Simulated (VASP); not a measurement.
# BN (F-43m) in VASP: single point with r2SCAN

Aim: the single point of BN with r2SCAN.

Program: VASP 6.6.1. These are calculated values, not measurements. Logs are shortened: lines on timing, memory, paths and dates and some standing lists are left out, and cuts for length are marked.

## 1. The cell of the first run

It takes space group F-43m (No. 216, cubic). Conventional cell: a = 3.586 Å, b = 3.586 Å, c = 3.586 Å, α = 90.00°, β = 90.00°, γ = 90.00°. Within 2.1 Å of B (site symmetry -43m) lie 4 N at 1.55 Å. Within 2.1 Å of N (site symmetry -43m) lie 4 B at 1.55 Å.

## 2. Single point, r2SCAN (5.76 Å³/atom)

POSCAR

```
BN
1.0
    0.0000000000      1.7929886230      1.7929886230
    1.7929886230      0.0000000000      1.7929886230
    1.7929886230      1.7929886230      0.0000000000
B N
1 1
Direct
    0.0000000000      0.0000000000      0.0000000000
    0.7500000000      0.7500000000      0.7500000000
```

INCAR.step1

```
SYSTEM = BN
PREC     = Accurate       ! precision mode
ENCUT    = 660            ! plane-wave cutoff, eV
ISMEAR   = 0              ! smearing method
SIGMA    = 0.05           ! smearing width, eV
LREAL    = .FALSE.        ! projectors in reciprocal space
LASPH    = .TRUE.         ! aspherical terms in the spheres
NELM     = 120            ! most SCF steps
NBANDS   = 11             ! bands
GGA      = PE             ! functional
ALGO     = Normal         ! electronic algorithm
EDIFF    = 1E-5           ! SCF threshold, eV
LWAVE    = .TRUE.         ! write WAVECAR
LCHARG   = .FALSE.        ! write CHGCAR
GGA_COMPAT= .FALSE.
```

INCAR.step2

```
SYSTEM = BN
PREC     = Accurate       ! precision mode
ENCUT    = 660            ! plane-wave cutoff, eV
EDIFF    = 1E-6           ! SCF threshold, eV
ISMEAR   = 0              ! smearing method
SIGMA    = 0.05           ! smearing width, eV
LREAL    = .FALSE.        ! projectors in reciprocal space
LASPH    = .TRUE.         ! aspherical terms in the spheres
NELM     = 120            ! most SCF steps
ALGO     = Normal         ! electronic algorithm
ISIF     = 2              ! what is computed and relaxed
LWAVE    = .FALSE.        ! write WAVECAR
LCHARG   = .FALSE.        ! write CHGCAR
METAGGA  = R2SCAN         ! meta-GGA
LMIXTAU  = .TRUE.       
NBANDS   = 11             ! bands
ISTART   = 1            
GGA_COMPAT= .FALSE.
```

KPOINTS

```
regular mesh
0
G
  12 12 12
  0 0 0
```

Potentials or basis: VASP PAW PBE potentials, release 64 (B, N).

Started as:

```console
> cat potpaw_PBE.64/B/POTCAR potpaw_PBE.64/N/POTCAR > POTCAR
> cp INCAR.step1 INCAR
> mpirun -np 1 vasp_std > vasp.out
> cp INCAR.step2 INCAR
> mpirun -np 1 vasp_std > vasp.out
```

OUTCAR:

```text
SYSTEM = BN
   PREC = Accurate
   ENCUT = 660
   EDIFF = 1E-6
   ISMEAR = 0
   LREAL = .FALSE.
   LASPH = .TRUE.
   NELM = 120
   ISIF = 2
   METAGGA = R2SCAN
   ISTART = 1

 ion  position               nearest neighbor table
   1  0.000  0.000  0.000-   2 1.55   2 1.55   2 1.55   2 1.55
   2  0.750  0.750  0.750-   1 1.55   1 1.55   1 1.55   1 1.55

  LATTYP: Found a face centered cubic cell.
 ALAT       =     3.5859772460

  Lattice vectors:

 A1 = (   0.0000000000,   1.7929886230,   1.7929886230)
 A2 = (   1.7929886230,   0.0000000000,   1.7929886230)
 A3 = (   1.7929886230,   1.7929886230,   0.0000000000)

Analysis of symmetry for initial positions (statically):
=====================================================================
 Subroutine PRICEL returns:
 Original cell was already a primitive cell.

 Routine SETGRP: Setting up the symmetry group for a
 face centered cubic supercell.

 Subroutine GETGRP returns: Found 24 space group operations
 (whereof 24 operations were pure point group operations)
 out of a pool of 48 trial point group operations.

The static configuration has the point symmetry T_d .

Analysis of symmetry for dynamics (positions and initial velocities):
=====================================================================
 Subroutine PRICEL returns:
 Original cell was already a primitive cell.

 Routine SETGRP: Setting up the symmetry group for a
 face centered cubic supercell.

 Subroutine GETGRP returns: Found 24 space group operations
 (whereof 24 operations were pure point group operations)
 out of a pool of 48 trial point group operations.

The dynamic configuration has the point symmetry T_d .

 Subroutine INISYM returns: Found 24 space group operations
 (whereof 24 operations are pure point group operations),
 and found     1 'primitive' translations

----------------------------------------------------------------------------------------

                                     Primitive cell

  volume of cell :      11.5282

  direct lattice vectors                    reciprocal lattice vectors
     0.000000000  1.792988623  1.792988623    -0.278864012  0.278864012  0.278864012
     1.792988623  0.000000000  1.792988623     0.278864012 -0.278864012  0.278864012
     1.792988623  1.792988623  0.000000000     0.278864012  0.278864012 -0.278864012

  length of vectors
     2.535668828  2.535668828  2.535668828     0.483006636  0.483006636  0.483006636

[... 87 lines left out ...]
   ISYM   =      2    0-nonsym 1-usesym 2-fastsym
   POTIM  = 0.5000    time-step for ionic-motion
   TEBEG  =    0.0;   TEEND  =   0.0 temperature during run
   PSTRESS=    0.0 pullay stress
   NELECT =       8.0000    total number of electrons
   NUPDOWN=      -1.0000    fix difference up-down
   EMIN   =  10.00;   EMAX   =-10.00  energy-range for DOS
   EFERMI =   0.00;   METHOD = LEGACY
   ISMEAR =     0;   SIGMA  =   0.05  broadening in eV -4-tet -1-fermi 0-gaus
   EFERMI_NEDOS =   21; number of points for ismear=-14 and -15
   IALGO  =     38    algorithm
   IMIX   =      4    mixing-type and parameters
     AMIX     =   0.40;   BMIX     =  1.00
     AMIX_MAG =   1.60;   BMIX_MAG =  1.00
  volume/ion in A,a.u.               =       5.76        38.90
  Fermi-wavevector in a.u.,A,eV,Ry     =   1.449386  2.738942 28.582014  2.100719
  Thomas-Fermi vector in A             =   2.567118
   LORBIT       =      0    0 simple, 1 ext, 2 COOP (PROOUT), +10 PAW based schemes
   METAGGA = R2SCAN    functional components
   LHFCALC =     F    Hartree Fock is set to
   AEXX    =    0.0000 exact exchange contribution
   IVDW    =     0    specifies the selected vdW correction
   LEPSILON=     F    determine dielectric tensor
   LRPA    =     F    only Hartree local field effects (RPA)
 non-spin polarized calculation
 Gauss-broadening in eV      SIGMA  =   0.05
  energy-cutoff  :      660.00
  volume of cell :       11.53
 maximum number of plane-waves:       459
 NGX is ok and might be reduce to    24

 number of electron       8.0000000 magnetization

 Free energy of the ion-electron system (eV)
  ---------------------------------------------------
  ext. energy  EPLUGINS =         0.00000000
  ---------------------------------------------------
  free energy    TOTEN  =       -19.16697644 eV

  energy without entropy =      -19.16697644  energy(sigma->0) =      -19.16697644

 E-fermi :   7.7958     XC(G=0): -13.7748

 val. band max:        7.5419539572   @ k =   0.0000   0.0000   0.0000
 cond. band min:      12.5481682110   @ k =   0.5000   0.5000   0.0000
 fundamental gap:      5.0062142539
 Fermi energy:         7.7958164540

 k-point     1 :       0.0000    0.0000    0.0000
  band No.  band energies     occupation
      1     -14.0323      2.00000
      2       7.5420      2.00000
      3       7.5420      2.00000
      4       7.5420      2.00000
      5      17.1870      0.00000
      6      17.1870      0.00000
      7      17.1870      0.00000
      8      19.0247      0.00000
      9      34.1564      0.00000
     10      36.5840      0.00000
     11      36.5840      0.00000
[... 309 lines left out ...]
 k-point    24 :      -0.4167    0.1667    0.0000
  band No.  band energies     occupation
      1      -9.2339      2.00000
      2      -3.0408      2.00000
      3       3.1587      2.00000
      4       4.8120      2.00000
      5      17.6749      0.00000
      6      20.8361      0.00000
      7      20.8731      0.00000
      8      24.6899      0.00000
      9      30.2210      0.00000
     10      34.4273      0.00000
     11      36.2943      0.00000

 [... further k-points ...]

------------------------ aborting loop because EDIFF is reached ----------------------------------------

  FORCE on cell =-STRESS in cart. coord.  units (eV):
  Direction    XX          YY          ZZ          XY          YZ          ZX
  --------------------------------------------------------------------------------------
  -------------------------------------------------------------------------------------
  Total        0.6696498      0.6696498      0.6696498     -0.0000000     -0.0000000      0.0000000
  in kB       93.0670005     93.0670005     93.0670005     -0.0000000     -0.0000000      0.0000000
  external PRESSURE =      93.0670005 kB  Pullay stress =       0.0000000 kB

 VOLUME and BASIS-vectors are now :
 -----------------------------------------------------------------------------
  energy-cutoff  :      660.00
  volume of cell :       11.53
      direct lattice vectors                 reciprocal lattice vectors
     0.000000000  1.792988623  1.792988623    -0.278864012  0.278864012  0.278864012
     1.792988623  0.000000000  1.792988623     0.278864012 -0.278864012  0.278864012
     1.792988623  1.792988623  0.000000000     0.278864012  0.278864012 -0.278864012

 POSITION                                       TOTAL-FORCE (eV/Angst)
 -----------------------------------------------------------------------------------
      0.00000      0.00000      0.00000         0.000000     -0.000000      0.000000
      2.68948      2.68948      2.68948        -0.000000      0.000000     -0.000000
 -----------------------------------------------------------------------------------
    total drift:                               -0.000000     -0.000000     -0.000000

  FREE ENERGIE OF THE ION-ELECTRON SYSTEM (eV)
  ---------------------------------------------------
  free  energy   TOTEN  =       -19.1669764441 eV

  energy  without entropy=      -19.1669764441  energy(sigma->0) =      -19.16697644
```

OUTCAR.step1:

```text
SYSTEM = BN
   PREC = Accurate
   ENCUT = 660
   ISMEAR = 0
   LREAL = .FALSE.
   LASPH = .TRUE.
[... 558 lines left out ...]
      0.00000      0.00000      0.00000        -0.000000     -0.000000     -0.000000
      2.68948      2.68948      2.68948         0.000000      0.000000      0.000000
 -----------------------------------------------------------------------------------
    total drift:                               -0.000000     -0.000000     -0.000000

  FREE ENERGIE OF THE ION-ELECTRON SYSTEM (eV)
  ---------------------------------------------------
  free  energy   TOTEN  =       -17.4415801119 eV

  energy  without entropy=      -17.4415801119  energy(sigma->0) =      -17.44158011
```

It took 38 s on 1 thread of Intel Xeon 8481C, shared host; peak memory 0.14 GiB.

Results:

```
Free energy            : -19.1670 eV
Pressure               : 9.3 GPa
Band gap on the k mesh : 5.01 eV (least direct gap 9.64 eV)
```

Caveat: the cell stands under pressure; the PAW data sets were made with another functional, which shifts forces and pressure a little.
